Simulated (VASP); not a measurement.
Input of a VASP 6.6.1 run:

INCAR

```
SYSTEM = Na
PREC = Accurate ; ENCUT = 600
EDIFF = 1E-7 ; ISMEAR = 1
SIGMA = 0.05 ; LREAL = .False.
LASPH = .True. ; NELM = 80
ALGO = Normal ; ISIF = 3
LWAVE = .False. ; LCHARG = .False.
GGA = PS ; IBRION = 2
NSW = 80 ; EDIFFG = -0.01
```

The input KPOINTS:

```
regular mesh
0
Gamma
  5 5 5
  0 0 0
```

The input POSCAR:

```
Na
1.0
    5.2510942969      0.0000000000      0.0000000000
    0.0000000000      5.2510942969      0.0000000000
    0.0000000000      0.0000000000      5.2510942969
Na
4
Direct
    0.0000000000      0.0000000000      0.0000000000
    0.0000000000      0.5000000000      0.5000000000
    0.5000000000      0.0000000000      0.5000000000
    0.5000000000      0.5000000000      0.0000000000
```

Potentials or basis: VASP PAW PBE potentials, release 64 (Na_pv).

Command:

```sh
$ cat potpaw_PBE.64/Na_pv/POTCAR > POTCAR
$ mpirun -np 1 vasp_std > vasp.out
```

Q: Estimate the band gap on the k mesh.

A: Zero (bands 14 and 15 overlap by 2.26 eV).

Final structure:
```yaml
crystal:
  lattice:
    - [5.25109, 0.00000, 0.00000]
    - [0.00000, 5.25109, 0.00000]
    - [0.00000, 0.00000, 5.25109]
  atoms:
    - { symbol: Na, position: [0.00000, 0.00000, 0.00000] }
    - { symbol: Na, position: [0.00000, 0.50000, 0.50000] }
    - { symbol: Na, position: [0.50000, 0.00000, 0.50000] }
    - { symbol: Na, position: [0.50000, 0.50000, 0.00000] }
```

Caveat: the relaxation stopped at its first step, so nothing moved.

The PBEsol cell relaxation behind this (4 atoms in its input) took 9.9 s (wall time) on one MPI rank of Intel Xeon 6975P-C (Granite Rapids). The host was shared with other jobs.
